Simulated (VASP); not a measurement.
Fe:

```xyz
1
Lattice="0.0000 1.9417 1.9651 1.4984 0.0000 1.9651 1.4984 1.9417 0.0000" Properties=species:S:1:pos:R:3 pbc="T T T"
Fe    0.0000    0.0000    0.0000
```

* Program: VASP 6.6.1
* Task: relaxation of cell and atoms
* Functional: BLYP
* Dispersion: D3(BJ)
* Potentials or basis: VASP PAW PBE potentials, release 64 (Fe)
* Cutoff: 600 eV
* k mesh: 13 × 13 × 13
* Occupations: fermi-dirac, width 0.05 eV
* Spin: collinear spin, ferromagnetic start
* Starting moments: [3.0] μB

At the start: pressure -5.0 GPa; volume 11.44 Å³/atom.

Question: How do energy, volume and symmetry change on relaxing?

Answer: Over 9 steps the energy falls by 23.8 meV/atom and the volume is 11.09 Å³/atom (-3.0 %); space group I4/mmm (No. 139, to 0.1 Å) before, Im-3m (No. 229, to 0.1 Å); moment 2.08 μB per cell.

Step by step:
```tsv
step	energy change (eV)	largest force (eV/Å)	pressure (GPa)	volume (Å³)
1	0.0000	0.0000	-4.95	11.44
2	-0.0118	0.0000	5.04	10.86
3	-0.0126	0.0000	3.00	10.97
4	-0.0222	0.0000	1.90	11.00
5	-0.0234	0.0000	1.65	11.01
6	-0.0234	0.0000	1.67	11.01
7	-0.0231	0.0000	-1.99	11.20
8	-0.0238	0.0000	-0.02	11.09
9	-0.0238	0.0000	-0.01	11.09
```

Final structure:
```xyz
1
Lattice="0.0000 1.9866 1.9860 1.4056 0.0000 1.9860 1.4056 1.9866 0.0000" Properties=species:S:1:pos:R:3 pbc="T T T"
Fe    0.0000    0.0000    0.0000
```

Caveat: the PAW data sets were made with another functional, which shifts forces and pressure a little.

Timing: the BLYP+D3(BJ) cell relaxation behind this took 3 min of wall time on one MPI rank of Intel Xeon 6975P-C (Granite Rapids). The command was `mpirun -np 1 vasp_std > vasp.out`. The host was shared with other jobs, which can slow a run.
